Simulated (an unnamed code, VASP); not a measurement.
Two plane-wave programs on Be4Se3

INCAR

```
PREC = Accurate
ENCUT = 600
EDIFF = 1E-6
ISMEAR = 0
SIGMA = 0.02
LREAL = False
LASPH = True
NELM = 60
ALGO = Normal
ISIF = 3
LWAVE = False
LCHARG = False
GGA = PE
IBRION = 2
NSW = 100
EDIFFG = -0.01
```

Contents of KPOINTS:

```
Automatic mesh
0
Gamma
  6 6 6
```

The input POSCAR:

```
Be4Se3
1.0
    4.9535784185      0.0000000000      0.0000000000
    0.0000000000      4.9535784185      0.0000000000
    0.0000000000      0.0000000000      4.9535784185
Be Se
4 3
Direct
    0.7674289638      0.7674289638      0.2325710362
    0.7674289638      0.2325710362      0.7674289638
    0.2325710362      0.2325710362      0.2325710362
    0.2325710362      0.7674289638      0.7674289638
    0.5000000000      0.0000000000      0.5000000000
    0.0000000000      0.5000000000      0.5000000000
    0.5000000000      0.5000000000      0.0000000000
```

Input for the unnamed code:

```yaml
crystal:
  lattice:
    - [4.9535784185, 0.0, 0.0]
    - [0.0, 4.9535784185, 0.0]
    - [0.0, 0.0, 4.9535784185]
  atoms:
    - { symbol: Be, position: [0.7674289638, 0.7674289638, 0.2325710362] }
    - { symbol: Be, position: [0.7674289638, 0.2325710362, 0.7674289638] }
    - { symbol: Be, position: [0.2325710362, 0.2325710362, 0.2325710362] }
    - { symbol: Be, position: [0.2325710362, 0.7674289638, 0.7674289638] }
    - { symbol: Se, position: [0.5, 0.0, 0.5] }
    - { symbol: Se, position: [0.0, 0.5, 0.5] }
    - { symbol: Se, position: [0.5, 0.5, 0.0] }
basis:
  ecutwfc: 420
kpoints:
  mp_grid: { grid: [6, 6, 6] }
hamiltonian:
  xc: pbe
scf:
  occupations: { method: gaussian, width: 0.02 }
output:
  forces: true
  stress: true
  eigenvalues: true
relax:
  adjacent_minimum: "off"
  f_tol: 0.01
  max_steps: 80
  cell: { stress_tol: 0.05 }
```

Change from the starting cell: built by hand: ordered anion-vacancy zincblende (P-43m, No. 215).

Alike in both runs: task relaxation of cell and atoms; functional PBE; k mesh 6 × 6 × 6; occupations gaussian, width 0.02 eV; no spin polarisation.

|  | VASP | unnamed code |
| --- | --- | --- |
| version | VASP 6.6.1 | unnamed code |
| potentials or method | VASP PAW PBE potentials, release 64 (Be, Se) | scalar-relativistic, plane waves, PAW |
| plane-wave cutoff (eV) | 600 | 420 |
| valence electrons in the cell | 26 | 56 |

```tsv
	VASP	unnamed code	unnamed code less VASP
gap on the k mesh at the Fermi level, each at its own relaxed structure (eV)	0.94	0.96	+0.022
relaxed volume (Å³/atom)	17.39	17.29	-0.099
relaxed length of the cell vector where the two differ most in proportion (Å)	4.956	4.946	-0.0095
```

VASP's potentials hold 26 valence electrons a cell and the unnamed code's 56, so a difference there can come from the potentials and not from the codes.

Cost of the runs:

|  | unnamed code | VASP |
| --- | --- | --- |
| wall time | 22 s | not given |
| run on | 1 thread | 1 core |
| processor | Intel Xeon Platinum 8259CL (Skylake/Cascade Lake) | Intel Xeon 6975P-C (Granite Rapids) |
| launch command | `dft run input.yaml --threads 1 --pin off --max-ram 2560MiB --backend cpu --events-out ev --progress --plain --runs-dir out` | `mpirun -np 1 vasp_std > vasp.out` |

Each time is that of a single run on a shared host, so it is rough. The unnamed code's time covers its whole relaxation, of 3 steps. The unnamed code was a development build.
